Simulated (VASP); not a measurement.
# Ca (Pm-3m) in VASP: notebook

Ca is run at these levels: PBE; tasks: electric field gradients.

All numbers are computed with VASP 6.6.1; they aren't measurements. Logs are shortened: lines on timing, memory, paths and dates and some standing lists are left out, and cuts for length are marked.

### 1 The cell of the first run

Symmetry: Pm-3m, No. 221, cubic system. Conventional cell: a = 3.460 Å, b = 3.460 Å, c = 3.460 Å, α = 90.00°, β = 90.00°, γ = 90.00°. Within 4.5 Å of Ca (site symmetry m-3m) lie 6 Ca at 3.46 Å.

This isn't the form of Ca at room conditions, which is fcc.

### 2 Electric field gradients, PBE (41.44 Å³/atom)

Input file INCAR:

```
PREC = Accurate
ENCUT = 520
EDIFF = 1E-8
ISMEAR = -1
SIGMA = 0.05
LREAL = False
LASPH = True
NELM = 60
ALGO = Normal
ISIF = 2
LWAVE = False
LCHARG = False
GGA = PE
LEFG = True
NBANDS = 11
```

Input file KPOINTS:

```
regular mesh
0
Gamma
  13 13 13
```

Input file POSCAR:

```
Ca
1.0
    3.4604781773      0.0000000000      0.0000000000
    0.0000000000      3.4604781773      0.0000000000
    0.0000000000      0.0000000000      3.4604781773
Ca
1
Direct
    0.0000000000      0.0000000000      0.0000000000
```

Potentials or basis: VASP PAW PBE potentials, release 64 (Ca_sv).

Started as:

```console
> cat potpaw_PBE.64/Ca_sv/POTCAR > POTCAR
> mpirun -np 1 vasp_std > vasp.out
```

OUTCAR:

```text
PREC = Accurate
   ENCUT = 520
   EDIFF = 1E-8
   ISMEAR = -1
   LREAL = False
   LASPH = True
   NELM = 60
   ISIF = 2
   GGA = PE

 ion  position               nearest neighbor table
   1  0.000  0.000  0.000-

  LATTYP: Found a simple cubic cell.
 ALAT       =     3.4604781773

  Lattice vectors:

 A1 = (   3.4604781773,   0.0000000000,   0.0000000000)
 A2 = (   0.0000000000,   3.4604781773,   0.0000000000)
 A3 = (   0.0000000000,   0.0000000000,   3.4604781773)

Analysis of symmetry for initial positions (statically):
=====================================================================
 Subroutine PRICEL returns:
 Original cell was already a primitive cell.

 Routine SETGRP: Setting up the symmetry group for a
 simple cubic supercell.

 Subroutine GETGRP returns: Found 48 space group operations
 (whereof 48 operations were pure point group operations)
 out of a pool of 48 trial point group operations.

The static configuration has the point symmetry O_h .

Analysis of symmetry for dynamics (positions and initial velocities):
=====================================================================
 Subroutine PRICEL returns:
 Original cell was already a primitive cell.

 Routine SETGRP: Setting up the symmetry group for a
 simple cubic supercell.

 Subroutine GETGRP returns: Found 48 space group operations
 (whereof 48 operations were pure point group operations)
 out of a pool of 48 trial point group operations.

The dynamic configuration has the point symmetry O_h .

 Subroutine INISYM returns: Found 48 space group operations
 (whereof 48 operations are pure point group operations),
 and found     1 'primitive' translations

----------------------------------------------------------------------------------------

                                     Primitive cell

  volume of cell :      41.4389

  direct lattice vectors                    reciprocal lattice vectors
     3.460478177  0.000000000  0.000000000     0.288977404  0.000000000  0.000000000
     0.000000000  3.460478177  0.000000000     0.000000000  0.288977404  0.000000000
     0.000000000  0.000000000  3.460478177     0.000000000  0.000000000  0.288977404

  length of vectors
     3.460478177  3.460478177  3.460478177     0.288977404  0.288977404  0.288977404

  position of ions in fractional coordinates (direct lattice)
     0.000000000  0.000000000  0.000000000

  ion indices of the primitive-cell ions
   primitive index   ion index
                 1           1

----------------------------------------------------------------------------------------

 KPOINTS: regular mesh

Automatic generation of k-mesh.
 Grid dimensions read from file:
 generate k-points for:   13   13   13

 Generating k-lattice:

  Cartesian coordinates                     Fractional coordinates (reciprocal lattice)
     0.022229031  0.000000000  0.000000000     0.076923077  0.000000000  0.000000000
     0.000000000  0.022229031  0.000000000     0.000000000  0.076923077  0.000000000
     0.000000000  0.000000000  0.022229031     0.000000000  0.000000000  0.076923077

  Length of vectors
     0.022229031  0.022229031  0.022229031

  Shift w.r.t. Gamma in fractional coordinates (k-lattice)
     0.000000000  0.000000000  0.000000000

 Subroutine IBZKPT returns following result:
 ===========================================

 Found     84 irreducible k-points:

 Following reciprocal coordinates:
            Coordinates               Weight
  0.000000  0.000000  0.000000      1.000000
  0.076923  0.000000  0.000000      6.000000
  0.153846  0.000000  0.000000      6.000000
  0.230769  0.000000  0.000000      6.000000
  0.307692  0.000000  0.000000      6.000000
  0.384615  0.000000  0.000000      6.000000
[... 16 lines left out ...]
  0.307692  0.307692  0.000000     12.000000
  0.384615  0.307692  0.000000     24.000000
 [... further k-points ...]
   k-points           NKPTS =     84   k-points in BZ     NKDIM =     84   number of bands    NBANDS=     11
   number of dos      NEDOS =    301   number of ions     NIONS =      1
   total plane-waves  NPLWV =  21952
   dimension x,y,z NGX =    28 NGY =   28 NGZ =   28
   dimension x,y,z NGXF=    56 NGYF=   56 NGZF=   56
   ions per type =               1
   NGX,Y,Z   is equivalent  to a cutoff of  13.45, 13.45, 13.45 a.u.
   NGXF,Y,Z  is equivalent  to a cutoff of  26.90, 26.90, 26.90 a.u.
 SYSTEM =  unknown system
   PREC   = accura    normal or accurate (medium, high low for compatibility)
   ISTART =      0    job   : 0-new  1-cont  2-samecut
   ICHARG =      2    charge: 1-file 2-atom 10-const
   ISPIN  =      1    spin polarized calculation?
   LNONCOLLINEAR =      F non collinear calculations
   LSORBIT =      F    spin-orbit coupling
   LASPH  =      T    aspherical Exc in radial PAW
   ENCUT  =  520.0 eV  38.22 Ry    6.18 a.u.   6.43  6.43  6.43*2*pi/ulx,y,z
   NELM   =     60;   NELMIN=  2; NELMDL= -5     # of ELM steps
   EDIFF  = 0.1E-07   stopping-criterion for ELM
   LREAL  =      F    real-space projection
   EDIFFG = 0.1E-06   stopping-criterion for IOM
   NSW    =      0    number of steps for IOM
   IBRION =     -1    ionic relax: 0-MD 1-quasi-New 2-CG
   NFREE  =      0    steps in history (QN), initial steepest desc. (CG)
   ISIF   =      2    stress and relaxation
   ISYM   =      2    0-nonsym 1-usesym 2-fastsym
   POTIM  = 0.5000    time-step for ionic-motion
   TEBEG  =    0.0;   TEEND  =   0.0 temperature during run
   PSTRESS=    0.0 pullay stress
   NELECT =      10.0000    total number of electrons
   NUPDOWN=      -1.0000    fix difference up-down
   EMIN   =  10.00;   EMAX   =-10.00  energy-range for DOS
   EFERMI =   0.00;   METHOD = LEGACY
   ISMEAR =    -1;   SIGMA  =   0.05  broadening in eV -4-tet -1-fermi 0-gaus
   EFERMI_NEDOS =   21; number of points for ismear=-14 and -15
   IALGO  =     38    algorithm
   IMIX   =      4    mixing-type and parameters
     AMIX     =   0.40;   BMIX     =  1.00
     AMIX_MAG =   1.60;   BMIX_MAG =  1.00
  volume/ion in A,a.u.               =      41.44       279.64
  Fermi-wavevector in a.u.,A,eV,Ry     =   1.019230  1.926065 14.134128  1.038829
  Thomas-Fermi vector in A             =   2.152732
   LORBIT       =      0    0 simple, 1 ext, 2 COOP (PROOUT), +10 PAW based schemes
   GGA     = PE    functional components
   LHFCALC =     F    Hartree Fock is set to
   AEXX    =    0.0000 exact exchange contribution
   IVDW    =     0    specifies the selected vdW correction
   LEPSILON=     F    determine dielectric tensor
   LRPA    =     F    only Hartree local field effects (RPA)
 non-spin polarized calculation
  energy-cutoff  :      520.00
  volume of cell :       41.44
 maximum number of plane-waves:      1141
 NGX is ok and might be reduce to    28
   NGX = 13   NGY = 13   NGZ = 13

 number of electron      10.0000001 magnetization

 Free energy of the ion-electron system (eV)
  ---------------------------------------------------
  ext. energy  EPLUGINS =         0.00000000
  ---------------------------------------------------
  free energy    TOTEN  =        -1.53655220 eV

  energy without entropy =       -1.52865429  energy(sigma->0) =       -1.53260325

 E-fermi :   1.9149     XC(G=0):  -7.7691

 val. band max:        1.9109647115   @ k =   0.3846   0.3846   0.3077
 cond. band min:       1.9224114633   @ k =   0.4615   0.2308   0.0769
 fundamental gap:      0.0114467517
 Fermi energy:         1.9149252946

 k-point     1 :       0.0000    0.0000    0.0000
  band No.  band energies     occupation
      1     -40.2017      2.00000
      2     -21.0802      2.00000
      3     -21.0802      2.00000
      4     -21.0802      2.00000
      5      -1.9633      2.00000
      6       2.7628      0.00000
      7       2.7628      0.00000
      8       6.1581      0.00000
      9       6.1581      0.00000
     10       6.1581      0.00000
     11      10.8127      0.00000

 k-point     2 :       0.0769    0.0000    0.0000
  band No.  band energies     occupation
      1     -40.2005      2.00000
      2     -21.0943      2.00000
      3     -21.0790      2.00000
      4     -21.0790      2.00000
      5      -1.8765      2.00000
      6       2.7895      0.00000
      7       2.7926      0.00000
      8       6.0581      0.00000
      9       6.0581      0.00000
     10       6.1647      0.00000
     11      10.2259      0.00000
[... 295 lines left out ...]
 k-point    24 :       0.3846    0.3077    0.0000
  band No.  band energies     occupation
      1     -40.1683      2.00000
      2     -21.2719      2.00000
      3     -21.2205      2.00000
      4     -21.0483      2.00000
      5       0.9447      2.00000
      6       2.5247      0.00001
      7       3.8449      0.00000
      8       4.4070      0.00000
      9       5.1904      0.00000
     10       5.4660      0.00000
     11       7.5638      0.00000

 [... further k-points ...]

------------------------ aborting loop because EDIFF is reached ----------------------------------------

  FORCE on cell =-STRESS in cart. coord.  units (eV):
  Direction    XX          YY          ZZ          XY          YZ          ZX
  --------------------------------------------------------------------------------------
  -------------------------------------------------------------------------------------
  Total        0.1621046      0.1621046      0.1621046      0.0000000      0.0000000      0.0000000
  in kB        6.2675484      6.2675484      6.2675484      0.0000000      0.0000000      0.0000000
  external PRESSURE =       6.2675484 kB  Pullay stress =       0.0000000 kB

 VOLUME and BASIS-vectors are now :
 -----------------------------------------------------------------------------
  energy-cutoff  :      520.00
  volume of cell :       41.44
      direct lattice vectors                 reciprocal lattice vectors
     3.460478177  0.000000000  0.000000000     0.288977404  0.000000000  0.000000000
     0.000000000  3.460478177  0.000000000     0.000000000  0.288977404  0.000000000
     0.000000000  0.000000000  3.460478177     0.000000000  0.000000000  0.288977404

 POSITION                                       TOTAL-FORCE (eV/Angst)
 -----------------------------------------------------------------------------------
      0.00000      0.00000      0.00000         0.000000      0.000000      0.000000
 -----------------------------------------------------------------------------------
    total drift:                               -0.000000     -0.000000     -0.000000

  FREE ENERGIE OF THE ION-ELECTRON SYSTEM (eV)
  ---------------------------------------------------
  free  energy   TOTEN  =        -1.5365522030 eV

  energy  without entropy=       -1.5286542944  energy(sigma->0) =       -1.53260325

 Electric field gradients (V/A^2)
---------------------------------------------------------------------
 ion       V_xx      V_yy      V_zz      V_xy      V_xz      V_yz
---------------------------------------------------------------------
   1       0.000     0.000    -0.000    -0.000    -0.000     0.000
---------------------------------------------------------------------

 Electric field gradients after diagonalization (V/A^2)
 (convention: |V_zz| > |V_xx| > |V_yy|)
----------------------------------------------------------------------
 ion       V_xx      V_yy      V_zz     asymmetry (V_yy - V_xx)/ V_zz
----------------------------------------------------------------------
   1       0.000    -0.000     0.000      -1.267
----------------------------------------------------------------------

           NMR quadrupolar parameters

 Cq : quadrupolar parameter    Cq=e*Q*V_zz/h
 eta: asymmetry parameters     (V_yy - V_xx)/ V_zz
 Q  : nuclear electric quadrupole moment in mb (millibarn)
----------------------------------------------------------------------
 ion       Cq(MHz)       eta       Q (mb)
----------------------------------------------------------------------
   1       0.000      -1.267       1.000
----------------------------------------------------------------------
```

It took 32 s on 1 thread of Intel Xeon Platinum 8259CL at 2.50GHz (Skylake/Cascade Lake), shared host; peak memory 0.18 GiB.

Results:

```yaml
Free_energy: -1.5366 eV
Pressure: 0.6 GPa
Band_gap_on_the_k_mesh: zero (bands 5 and 6 overlap by 0.93 eV)
Largest_electric_field_gradient_by_atom: under 0.05 V/Å² on every atom
```

Levels at points of the mesh, in eV from the Fermi level:
| k point | band 3 | band 4 | band 5 | band 6 | band 7 | band 8 |
| --- | --- | --- | --- | --- | --- | --- |
| (0.00, 0.00, 0.00) | -23.00 | -23.00 | -3.88 | 0.85 | 0.85 | 4.24 |

### 3 Electric field gradients, PBE (42.53 Å³/atom)

This run uses another cell than the first one, of 42.53 Å³/atom.

Input file INCAR:

```
SYSTEM = Ca
PREC = Accurate
ENCUT = 520
EDIFF = 1E-8
ISMEAR = -1
SIGMA = 0.05
LREAL = .FALSE.
LASPH = .TRUE.
NELM = 100
ALGO = Normal
ISIF = 2
LWAVE = .FALSE.
LCHARG = .FALSE.
GGA = PE
LEFG = .TRUE.
NBANDS = 11
```

Input file KPOINTS:

```
Automatic mesh
0
G
  13 13 13
  0 0 0
```

Input file POSCAR:

```
Ca
1.0
    3.4905708024      0.0000000000      0.0000000000
    0.0000000000      3.4905708024      0.0000000000
    0.0000000000      0.0000000000      3.4905708024
Ca
1
Direct
    0.0000000000      0.0000000000      0.0000000000
```

Potentials or basis: VASP PAW PBE potentials, release 64 (Ca_sv).

Started as:

```console
> cat potpaw_PBE.64/Ca_sv/POTCAR > POTCAR
> mpirun -np 1 vasp_std > vasp.out
```

OUTCAR:

```text
SYSTEM = Ca
   PREC = Accurate
   ENCUT = 520
   EDIFF = 1E-8
   ISMEAR = -1
   LREAL = .FALSE.
   LASPH = .TRUE.
   NELM = 100
   ISIF = 2
   GGA = PE

 ion  position               nearest neighbor table
   1  0.000  0.000  0.000-

  LATTYP: Found a simple cubic cell.
 ALAT       =     3.4905708024

  Lattice vectors:

 A1 = (   3.4905708024,   0.0000000000,   0.0000000000)
 A2 = (   0.0000000000,   3.4905708024,   0.0000000000)
 A3 = (   0.0000000000,   0.0000000000,   3.4905708024)

[... 542 lines left out ...]
    total drift:                               -0.000000     -0.000000     -0.000000

  FREE ENERGIE OF THE ION-ELECTRON SYSTEM (eV)
  ---------------------------------------------------
  free  energy   TOTEN  =        -1.5398828036 eV

  energy  without entropy=       -1.5319051254  energy(sigma->0) =       -1.53589396

 Electric field gradients (V/A^2)
---------------------------------------------------------------------
 ion       V_xx      V_yy      V_zz      V_xy      V_xz      V_yz
---------------------------------------------------------------------
   1       0.000     0.000     0.000     0.000    -0.000    -0.000
---------------------------------------------------------------------

 Electric field gradients after diagonalization (V/A^2)
 (convention: |V_zz| > |V_xx| > |V_yy|)
----------------------------------------------------------------------
 ion       V_xx      V_yy      V_zz     asymmetry (V_yy - V_xx)/ V_zz
----------------------------------------------------------------------
   1       0.000     0.000     0.000      -0.116
----------------------------------------------------------------------

           NMR quadrupolar parameters

 Cq : quadrupolar parameter    Cq=e*Q*V_zz/h
 eta: asymmetry parameters     (V_yy - V_xx)/ V_zz
 Q  : nuclear electric quadrupole moment in mb (millibarn)
----------------------------------------------------------------------
 ion       Cq(MHz)       eta       Q (mb)
----------------------------------------------------------------------
   1       0.000      -0.116       1.000
----------------------------------------------------------------------
```

stdout:

```text
POSCAR found type information on POSCAR Ca
 POSCAR found :  1 types and       1 ions
 scaLAPACK will be used
 LDA part: xc-table for (Slater+PW92), standard interpolation
 POSCAR, INCAR and KPOINTS ok, starting setup
 FFT: planning ... GRIDC
 FFT: planning ... GRID_SOFT
 FFT: planning ... GRID
 WAVECAR not read
 entering main loop
ion   1
```

Run time: 32 s. Hardware: 1 thread of Intel Xeon Platinum 8259CL at 2.50GHz (Skylake/Cascade Lake), shared host; peak memory 0.18 GiB.

What came out:

| Quantity | Value |
| --- | --- |
| Free energy | -1.5399 eV |
| Pressure | 0.3 GPa |
| Band gap on the k mesh | zero (bands 5 and 6 overlap by 0.96 eV) |
| Largest electric field gradient by atom | under 0.05 V/Å² on every atom |

### 4 Electric field gradients, PBE

This run uses another cell than the first one, of 43.62 Å³/atom.

Input file INCAR:

```
SYSTEM = Ca
ALGO = Normal ; EDIFF = 1E-8
ENCUT = 520 ; GGA = PE
ISIF = 2 ; ISMEAR = -1
LASPH = .True. ; LCHARG = .False.
LEFG = .True. ; LREAL = .False.
LWAVE = .False. ; NBANDS = 11
NELM = 100 ; PREC = Accurate
SIGMA = 0.05
```

Input file KPOINTS:

```
k-points
0
Gamma
  13 13 13
  0 0 0
```

Input file POSCAR:

```
Ca
1.0
    3.5201533213      0.0000000000      0.0000000000
    0.0000000000      3.5201533213      0.0000000000
    0.0000000000      0.0000000000      3.5201533213
Ca
1
Direct
    0.0000000000      0.0000000000      0.0000000000
```

Potentials or basis: VASP PAW PBE potentials, release 64 (Ca_sv).

Started as:

```console
> cat potpaw_PBE.64/Ca_sv/POTCAR > POTCAR
> mpirun -np 1 vasp_std > vasp.out
```

OUTCAR:

```text
SYSTEM = Ca
   EDIFF = 1E-8
   ENCUT = 520
   GGA = PE
   ISIF = 2
   ISMEAR = -1
   LASPH = .True.
   LREAL = .False.
   NELM = 100
   PREC = Accurate

 ion  position               nearest neighbor table
   1  0.000  0.000  0.000-

  LATTYP: Found a simple cubic cell.
 ALAT       =     3.5201533213

  Lattice vectors:

 A1 = (   3.5201533213,   0.0000000000,   0.0000000000)
 A2 = (   0.0000000000,   3.5201533213,   0.0000000000)
 A3 = (   0.0000000000,   0.0000000000,   3.5201533213)

[... 542 lines left out ...]
    total drift:                               -0.000000     -0.000000     -0.000000

  FREE ENERGIE OF THE ION-ELECTRON SYSTEM (eV)
  ---------------------------------------------------
  free  energy   TOTEN  =        -1.5411213144 eV

  energy  without entropy=       -1.5331264115  energy(sigma->0) =       -1.53712386

 Electric field gradients (V/A^2)
---------------------------------------------------------------------
 ion       V_xx      V_yy      V_zz      V_xy      V_xz      V_yz
---------------------------------------------------------------------
   1      -0.000     0.000    -0.000     0.000     0.000    -0.000
---------------------------------------------------------------------

 Electric field gradients after diagonalization (V/A^2)
 (convention: |V_zz| > |V_xx| > |V_yy|)
----------------------------------------------------------------------
 ion       V_xx      V_yy      V_zz     asymmetry (V_yy - V_xx)/ V_zz
----------------------------------------------------------------------
   1      -0.000     0.000    -0.000      -0.039
----------------------------------------------------------------------

           NMR quadrupolar parameters

 Cq : quadrupolar parameter    Cq=e*Q*V_zz/h
 eta: asymmetry parameters     (V_yy - V_xx)/ V_zz
 Q  : nuclear electric quadrupole moment in mb (millibarn)
----------------------------------------------------------------------
 ion       Cq(MHz)       eta       Q (mb)
----------------------------------------------------------------------
   1      -0.000      -0.039       1.000
----------------------------------------------------------------------
```

stdout:

```text
POSCAR found type information on POSCAR Ca
 POSCAR found :  1 types and       1 ions
 scaLAPACK will be used
 LDA part: xc-table for (Slater+PW92), standard interpolation
 POSCAR, INCAR and KPOINTS ok, starting setup
 FFT: planning ... GRIDC
 FFT: planning ... GRID_SOFT
 FFT: planning ... GRID
 WAVECAR not read
 entering main loop
ion   1
```

It took 33 s on 1 thread of Intel Xeon Platinum 8259CL at 2.50GHz (Skylake/Cascade Lake), shared host; peak memory 0.18 GiB.

What came out:

```yaml
Free_energy: -1.5411 eV
Pressure: 0.0 GPa
Band_gap_on_the_k_mesh: zero (bands 5 and 6 overlap by 0.98 eV)
Largest_electric_field_gradient_by_atom: under 0.05 V/Å² on every atom
```

[end of part 1 of 2]

The gap in the log of VASP goes by the Fermi energy; the results here count the filled bands.